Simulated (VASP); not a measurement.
# Cs (Im-3m) in VASP: a series of runs

The runs below take Cs through single point, with PBEsol.

All numbers are computed with VASP 6.6.1; they aren't measurements. Logs are shortened: lines on timing, memory, paths and dates and some standing lists are left out, and cuts for length are marked.

**1. The cell of the first run**

It takes space group Im-3m (No. 229, cubic). The conventional cell has a = 5.130 Å, b = 5.130 Å, c = 5.130 Å, α = 90.00°, β = 90.00°, γ = 90.00°. Within 5.8 Å of Cs (site symmetry m-3m) lie 14 Cs at 4.44 to 5.13 Å.

**2. Single point, PBEsol**

Input file INCAR:

```
PREC = Accurate
ENCUT = 500
EDIFF = 1E-6
ISMEAR = 0
SIGMA = 0.1
LREAL = False
LASPH = True
NELM = 120
ALGO = Normal
ISIF = 2
LWAVE = False
LCHARG = False
GGA = PS
NBANDS = 10
GGA_COMPAT = False
```

Input file KPOINTS:

```
Automatic mesh
0
Gamma
  10 10 10
```

Input file POSCAR:

```
Cs
1.0
   -2.5649141211      2.5649141211      2.5649141211
    2.5649141211     -2.5649141211      2.5649141211
    2.5649141211      2.5649141211     -2.5649141211
Cs
1
Direct
    0.0000000000      0.0000000000      0.0000000000
```

Potentials or basis: VASP PAW PBE potentials, release 64 (Cs_sv).

Run with:

```
> cat potpaw_PBE.64/Cs_sv/POTCAR > POTCAR
> mpirun -np 1 vasp_std > vasp.out
```

OUTCAR:

```text
PREC = Accurate
   ENCUT = 500
   EDIFF = 1E-6
   ISMEAR = 0
   LREAL = False
   LASPH = True
   NELM = 120
   ISIF = 2
   GGA = PS

 ion  position               nearest neighbor table
   1  0.000  0.000  0.000-

  LATTYP: Found a body centered cubic cell.
 ALAT       =     5.1298282422

  Lattice vectors:

 A1 = (  -2.5649141211,   2.5649141211,   2.5649141211)
 A2 = (   2.5649141211,  -2.5649141211,   2.5649141211)
 A3 = (   2.5649141211,   2.5649141211,  -2.5649141211)

Analysis of symmetry for initial positions (statically):
=====================================================================
 Subroutine PRICEL returns:
 Original cell was already a primitive cell.

 Routine SETGRP: Setting up the symmetry group for a
 body centered cubic supercell.

 Subroutine GETGRP returns: Found 48 space group operations
 (whereof 48 operations were pure point group operations)
 out of a pool of 48 trial point group operations.

The static configuration has the point symmetry O_h .

Analysis of symmetry for dynamics (positions and initial velocities):
=====================================================================
 Subroutine PRICEL returns:
 Original cell was already a primitive cell.

 Routine SETGRP: Setting up the symmetry group for a
 body centered cubic supercell.

 Subroutine GETGRP returns: Found 48 space group operations
 (whereof 48 operations were pure point group operations)
 out of a pool of 48 trial point group operations.

The dynamic configuration has the point symmetry O_h .

 Subroutine INISYM returns: Found 48 space group operations
 (whereof 48 operations are pure point group operations),
 and found     1 'primitive' translations

----------------------------------------------------------------------------------------

                                     Primitive cell

  volume of cell :      67.4961

  direct lattice vectors                    reciprocal lattice vectors
    -2.564914121  2.564914121  2.564914121     0.000000000  0.194938301  0.194938301
     2.564914121 -2.564914121  2.564914121     0.194938301  0.000000000  0.194938301
     2.564914121  2.564914121 -2.564914121     0.194938301  0.194938301  0.000000000

  length of vectors
     4.442561575  4.442561575  4.442561575     0.275684389  0.275684389  0.275684389

  position of ions in fractional coordinates (direct lattice)
     0.000000000  0.000000000  0.000000000

  ion indices of the primitive-cell ions
   primitive index   ion index
                 1           1

----------------------------------------------------------------------------------------

 KPOINTS: Automatic mesh

Automatic generation of k-mesh.
 Grid dimensions read from file:
 generate k-points for:   10   10   10

 Generating k-lattice:

  Cartesian coordinates                     Fractional coordinates (reciprocal lattice)
     0.000000000  0.019493830  0.019493830     0.100000000  0.000000000  0.000000000
     0.019493830  0.000000000  0.019493830     0.000000000  0.100000000  0.000000000
     0.019493830  0.019493830  0.000000000     0.000000000  0.000000000  0.100000000

  Length of vectors
     0.027568439  0.027568439  0.027568439

  Shift w.r.t. Gamma in fractional coordinates (k-lattice)
     0.000000000  0.000000000  0.000000000

 Subroutine IBZKPT returns following result:
 ===========================================

 Found     47 irreducible k-points:

 Following reciprocal coordinates:
            Coordinates               Weight
  0.000000  0.000000  0.000000      1.000000
  0.100000  0.000000  0.000000     12.000000
  0.200000  0.000000  0.000000     12.000000
  0.300000  0.000000  0.000000     12.000000
  0.400000  0.000000  0.000000     12.000000
  0.500000  0.000000  0.000000      6.000000
[... 16 lines left out ...]
  0.300000  0.300000  0.100000      8.000000
 -0.300000  0.300000  0.100000     24.000000
 [... further k-points ...]
   k-points           NKPTS =     47   k-points in BZ     NKDIM =     47   number of bands    NBANDS=     10
   number of dos      NEDOS =    301   number of ions     NIONS =      1
   total plane-waves  NPLWV =  32768
   dimension x,y,z NGX =    32 NGY =   32 NGZ =   32
   dimension x,y,z NGXF=    64 NGYF=   64 NGZF=   64
   ions per type =               1
   NGX,Y,Z   is equivalent  to a cutoff of  11.97, 11.97, 11.97 a.u.
   NGXF,Y,Z  is equivalent  to a cutoff of  23.95, 23.95, 23.95 a.u.
 SYSTEM =  unknown system
   PREC   = accura    normal or accurate (medium, high low for compatibility)
   ISTART =      0    job   : 0-new  1-cont  2-samecut
   ICHARG =      2    charge: 1-file 2-atom 10-const
   ISPIN  =      1    spin polarized calculation?
   LNONCOLLINEAR =      F non collinear calculations
   LSORBIT =      F    spin-orbit coupling
   LASPH  =      T    aspherical Exc in radial PAW
   ENCUT  =  500.0 eV  36.75 Ry    6.06 a.u.   8.10  8.10  8.10*2*pi/ulx,y,z
   NELM   =    120;   NELMIN=  2; NELMDL= -5     # of ELM steps
   EDIFF  = 0.1E-05   stopping-criterion for ELM
   LREAL  =      F    real-space projection
   EDIFFG = 0.1E-04   stopping-criterion for IOM
   NSW    =      0    number of steps for IOM
   IBRION =     -1    ionic relax: 0-MD 1-quasi-New 2-CG
   NFREE  =      0    steps in history (QN), initial steepest desc. (CG)
   ISIF   =      2    stress and relaxation
   ISYM   =      2    0-nonsym 1-usesym 2-fastsym
   POTIM  = 0.5000    time-step for ionic-motion
   TEBEG  =    0.0;   TEEND  =   0.0 temperature during run
   PSTRESS=    0.0 pullay stress
   NELECT =       9.0000    total number of electrons
   NUPDOWN=      -1.0000    fix difference up-down
   EMIN   =  10.00;   EMAX   =-10.00  energy-range for DOS
   EFERMI =   0.00;   METHOD = LEGACY
   ISMEAR =     0;   SIGMA  =   0.10  broadening in eV -4-tet -1-fermi 0-gaus
   EFERMI_NEDOS =   21; number of points for ismear=-14 and -15
   IALGO  =     38    algorithm
   IMIX   =      4    mixing-type and parameters
     AMIX     =   0.40;   BMIX     =  1.00
     AMIX_MAG =   1.60;   BMIX_MAG =  1.00
  volume/ion in A,a.u.               =      67.50       455.49
  Fermi-wavevector in a.u.,A,eV,Ry     =   0.836366  1.580502  9.517377  0.699507
  Thomas-Fermi vector in A             =   1.950078
   LORBIT       =      0    0 simple, 1 ext, 2 COOP (PROOUT), +10 PAW based schemes
   GGA     = PS    functional components
   LHFCALC =     F    Hartree Fock is set to
   AEXX    =    0.0000 exact exchange contribution
   IVDW    =     0    specifies the selected vdW correction
   LEPSILON=     F    determine dielectric tensor
   LRPA    =     F    only Hartree local field effects (RPA)
 non-spin polarized calculation
 Gauss-broadening in eV      SIGMA  =   0.10
  energy-cutoff  :      500.00
  volume of cell :       67.50
 maximum number of plane-waves:      1730
   NGX = 17   NGY = 17   NGZ = 17

 number of electron       9.0000001 magnetization

 Free energy of the ion-electron system (eV)
  ---------------------------------------------------
  ext. energy  EPLUGINS =         0.00000000
  ---------------------------------------------------
  free energy    TOTEN  =        -0.75893684 eV

  energy without entropy =       -0.75353952  energy(sigma->0) =       -0.75623818

 E-fermi :   2.0899     XC(G=0):  -7.0841

 val. band max:        2.0728937389   @ k =   0.3000   0.1000   0.1000
 cond. band min:       2.1430690636   @ k =   0.5000   0.5000   0.4000
 fundamental gap:      0.0701753247
 Fermi energy:         2.0898996042

 k-point     1 :       0.0000    0.0000    0.0000
  band No.  band energies     occupation
      1     -21.6352      2.00000
      2      -8.1126      2.00000
      3      -8.1126      2.00000
      4      -8.1126      2.00000
      5      -0.1006      2.00000
      6       4.8369      0.00000
      7       4.8369      0.00000
      8       4.8369      0.00000
      9       6.2175      0.00000
     10       6.2175      0.00000

 k-point     2 :       0.1000    0.0000    0.0000
  band No.  band energies     occupation
      1     -21.6285      2.00000
      2      -8.1909      2.00000
      3      -8.1345      2.00000
      4      -8.1136      2.00000
      5       0.1031      2.00000
      6       4.6404      0.00000
      7       4.6872      0.00000
      8       5.0407      0.00000
      9       5.9161      0.00000
     10       6.1694      0.00000

 k-point     3 :       0.2000    0.0000    0.0000
  band No.  band energies     occupation
      1     -21.6107      2.00000
      2      -8.3850      2.00000
      3      -8.1909      2.00000
      4      -8.1162      2.00000
      5       0.6386      2.00000
      6       4.1655      0.00000
      7       4.2329      0.00000
      8       5.6379      0.00000
      9       5.8889      0.00000
     10       6.1393      0.00000

 k-point     4 :       0.3000    0.0000    0.0000
  band No.  band energies     occupation
      1     -21.5886      2.00000
      2      -8.6067      2.00000
      3      -8.2586      2.00000
      4      -8.1196      2.00000
      5       1.2748      2.00000
      6       3.7365      0.00000
      7       3.8481      0.00000
      8       6.1678      0.00000
      9       6.2743      0.00000
     10       6.5873      0.00000

 k-point     5 :       0.4000    0.0000    0.0000
  band No.  band energies     occupation
      1     -21.5706      2.00000
      2      -8.7739      2.00000
      3      -8.3120      2.00000
      4      -8.1224      2.00000
      5       1.6572      2.00000
      6       3.5920      0.00000
      7       3.7887      0.00000
      8       6.3313      0.00000
      9       6.6284      0.00000
     10       7.8080      0.00000

 k-point     6 :       0.5000    0.0000    0.0000
  band No.  band energies     occupation
      1     -21.5636      2.00000
      2      -8.8354      2.00000
      3      -8.3321      2.00000
      4      -8.1235      2.00000
      5       1.7330      2.00000
      6       3.5034      0.00000
      7       3.9883      0.00000
      8       6.2770      0.00000
      9       7.0250      0.00000
     10       7.6005      0.00000
[... 183 lines left out ...]
 k-point    21 :       0.3000    0.2000    0.1000
  band No.  band energies     occupation
      1     -21.5606      2.00000
      2      -8.6923      2.00000
      3      -8.4419      2.00000
      4      -8.2525      2.00000
      5       2.6085      0.00000
      6       3.2831      0.00000
      7       3.5232      0.00000
      8       6.6552      0.00000
      9       7.0145      0.00000
     10       7.5763      0.00000

 k-point    22 :      -0.2000    0.2000    0.1000
  band No.  band energies     occupation
      1     -21.6046      2.00000
      2      -8.3882      2.00000
      3      -8.2144      2.00000
      4      -8.1717      2.00000
      5       0.8176      2.00000
      6       4.1745      0.00000
      7       4.3808      0.00000
      8       5.0660      0.00000
      9       5.5498      0.00000
     10       6.7934      0.00000

 k-point    23 :       0.3000    0.3000    0.1000
  band No.  band energies     occupation
      1     -21.5580      2.00000
      2      -8.5787      2.00000
      3      -8.5787      2.00000
      4      -8.2741      2.00000
      5       2.8994      0.00000
      6       3.3629      0.00000
      7       3.3629      0.00000
      8       6.9412      0.00000
      9       6.9551      0.00000
     10       6.9551      0.00000

 k-point    24 :      -0.3000    0.3000    0.1000
  band No.  band energies     occupation
      1     -21.5831      2.00000
      2      -8.5963      2.00000
      3      -8.2835      2.00000
      4      -8.1727      2.00000
      5       1.4445      2.00000
      6       3.6330      0.00000
      7       4.0278      0.00000
      8       5.3489      0.00000
      9       6.4923      0.00000
     10       6.9340      0.00000

 [... further k-points ...]

------------------------ aborting loop because EDIFF is reached ----------------------------------------

  FORCE on cell =-STRESS in cart. coord.  units (eV):
  Direction    XX          YY          ZZ          XY          YZ          ZX
  --------------------------------------------------------------------------------------
  -------------------------------------------------------------------------------------
  Total        0.8372411      0.8372411      0.8372411      0.0000000      0.0000000      0.0000000
  in kB       19.8738791     19.8738791     19.8738791      0.0000000      0.0000000      0.0000000
  external PRESSURE =      19.8738791 kB  Pullay stress =       0.0000000 kB

 VOLUME and BASIS-vectors are now :
 -----------------------------------------------------------------------------
  energy-cutoff  :      500.00
  volume of cell :       67.50
      direct lattice vectors                 reciprocal lattice vectors
    -2.564914121  2.564914121  2.564914121     0.000000000  0.194938301  0.194938301
     2.564914121 -2.564914121  2.564914121     0.194938301  0.000000000  0.194938301
     2.564914121  2.564914121 -2.564914121     0.194938301  0.194938301  0.000000000

 POSITION                                       TOTAL-FORCE (eV/Angst)
 -----------------------------------------------------------------------------------
      0.00000      0.00000      0.00000         0.000000     -0.000000      0.000000
 -----------------------------------------------------------------------------------
    total drift:                                0.000000     -0.000000     -0.000000

  FREE ENERGIE OF THE ION-ELECTRON SYSTEM (eV)
  ---------------------------------------------------
  free  energy   TOTEN  =        -0.7589368426 eV

  energy  without entropy=       -0.7535395230  energy(sigma->0) =       -0.75623818
```

It used 19 s of CPU time on 1 thread of Intel Xeon 8481C (shared host).

Results:

```
Free energy            : -0.7589 eV
Pressure               : 2.0 GPa
Band gap on the k mesh : zero (an odd number of electrons rules out a gap without spin polarisation)
```

Levels at points of the mesh, in eV from the Fermi level:
| k point | band 3 | band 4 | band 5 | band 6 | band 7 | band 8 |
| --- | --- | --- | --- | --- | --- | --- |
| (0.00, 0.00, 0.00) | -10.20 | -10.20 | -2.19 | 2.75 | 2.75 | 2.75 |
| (0.50, 0.00, 0.00) | -10.42 | -10.21 | -0.36 | 1.41 | 1.90 | 4.19 |
| (0.50, 0.50, 0.50) | -10.68 | -10.68 | -0.06 | -0.06 | 4.82 | 4.82 |

Caveat: the PAW data sets were made with another functional, which shifts forces and pressure a little; spin-orbit coupling is left out, which moves the levels of the heavy elements.

**3. Single point, PBEsol**

This run uses another cell than the first one, of 50.40 Å³/atom.

Input file INCAR:

```
PREC     = Accurate       # precision mode
ENCUT    = 500            # plane-wave cutoff, eV
EDIFF    = 1E-6           # SCF threshold, eV
ISMEAR   = 0              # smearing method
SIGMA    = 0.1            # smearing width, eV
LREAL    = False          # projectors in reciprocal space
LASPH    = True           # aspherical terms in the spheres
NELM     = 120            # most SCF steps
ALGO     = Normal         # electronic algorithm
ISIF     = 2              # what is computed and relaxed
LWAVE    = False          # write WAVECAR
LCHARG   = True           # write CHGCAR
GGA      = PS             # functional
LELF     = True           # ELF
LVHAR    = True         
NBANDS   = 10             # bands
GGA_COMPAT= False
```

Input file KPOINTS:

```
regular mesh
0
Gamma
  12 12 12
```

Input file POSCAR:

```
Cs
1.0
   -2.3269382178      2.3269382178      2.3269382178
    2.3269382178     -2.3269382178      2.3269382178
    2.3269382178      2.3269382178     -2.3269382178
Cs
1
Direct
    0.0000000000      0.0000000000      0.0000000000
```

Potentials or basis: VASP PAW PBE potentials, release 64 (Cs_sv).

Run with:

```
> cat potpaw_PBE.64/Cs_sv/POTCAR > POTCAR
> mpirun -np 1 vasp_std > vasp.out
```

It took 20 s on 1 thread of Intel Xeon 8481C, shared host; peak memory 0.18 GiB.

The run converged. Its results:

```yaml
Free_energy: -0.4479 eV
Pressure: 4.0 GPa
Band_gap_on_the_k_mesh: zero (an odd number of electrons rules out a gap without spin polarisation)
```

Levels at points of the mesh, in eV from the Fermi level:
```csv
k point,band 1,band 2,band 3,band 4,band 5,band 6,band 7,band 8,band 9,band 10
"(0.00, 0.00, 0.00)",-23.82,-9.86,-9.86,-9.86,-2.11,2.97,2.97,2.97,4.73,4.73
"(0.50, 0.00, 0.00)",-23.60,-11.39,-10.31,-9.90,-0.58,1.25,3.22,5.01,5.85,6.33
"(0.50, 0.50, 0.50)",-23.45,-10.85,-10.85,-10.85,-0.60,-0.60,6.49,6.49,6.49,7.39
```

Caveat: the cell stands under pressure; the PAW data sets were made with another functional, which shifts forces and pressure a little; spin-orbit coupling is left out, which moves the levels of the heavy elements.

The gap in the log of VASP goes by the Fermi energy; the results here count the filled bands.